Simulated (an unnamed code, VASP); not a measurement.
GeSe: VASP beside the unnamed code

```
Ge Se
1.0
     3.83000    0.00000    0.00000
     0.00000    4.38000    0.00000
     0.00000    0.00000   34.96882
Ge Se
8 8
Direct
  0.75000 0.89400 0.22878
  0.25000 0.39400 0.30838
  0.75000 0.60600 0.38306
  0.25000 0.10600 0.46266
  0.75000 0.89400 0.53734
  0.25000 0.39400 0.61694
  0.75000 0.60600 0.69162
  0.25000 0.10600 0.77122
  0.25000 0.50300 0.23711
  0.75000 0.00300 0.30005
  0.25000 0.99700 0.39139
  0.75000 0.49700 0.45433
  0.25000 0.50300 0.54567
  0.75000 0.00300 0.60861
  0.25000 0.99700 0.69995
  0.75000 0.49700 0.76289
```

Alike in both runs: task single point; functional LDA; k mesh 10 × 10 × 1; occupations gaussian, width 0.01 eV; no spin polarisation.

|  | VASP | unnamed code |
| --- | --- | --- |
| version | VASP 6.6.1 | unnamed code |
| potentials or method | VASP PAW LDA potentials, release 64 (Ge_d, Se) | scalar-relativistic, plane waves, PAW |
| plane-wave cutoff (eV) | 520 | 420 |
| valence electrons in the cell | 160 | 240 |

VASP gave:

- gap on the k mesh at the Fermi level (eV): 0.82
- least direct gap on the mesh (eV): 0.84

Task: Which values does the unnamed code return?

Result: gap on the k mesh at the Fermi level (eV): 0.83; least direct gap on the mesh (eV): 0.85.

LDA's correlation is that of Perdew and Zunger in VASP and of Perdew and Wang (1992) in the unnamed code. VASP's potentials hold 160 valence electrons a cell and the unnamed code's 240, so a difference there can come from the potentials and not from the codes.

Time and hardware:

|  | VASP | unnamed code |
| --- | --- | --- |
| wall time | not given | 88 s |
| run on | 1 MPI rank | 4 threads |
| processor | AMD EPYC 7R13 (Zen 3) | AMD EPYC 7R43 (Zen 3) |
| GPUs | 1 NVIDIA H100 GPU | none |
| launch command | `mpirun -np 1 vasp_std > vasp.out` | `dft run input.yaml --threads 4 --pin off --max-ram 11264MiB --backend cpu --events-out ev --progress --plain --runs-dir out` |

Each run was timed once on a shared host, so it is rough. A run may also have computed things that aren't shown. The unnamed code was a development build.
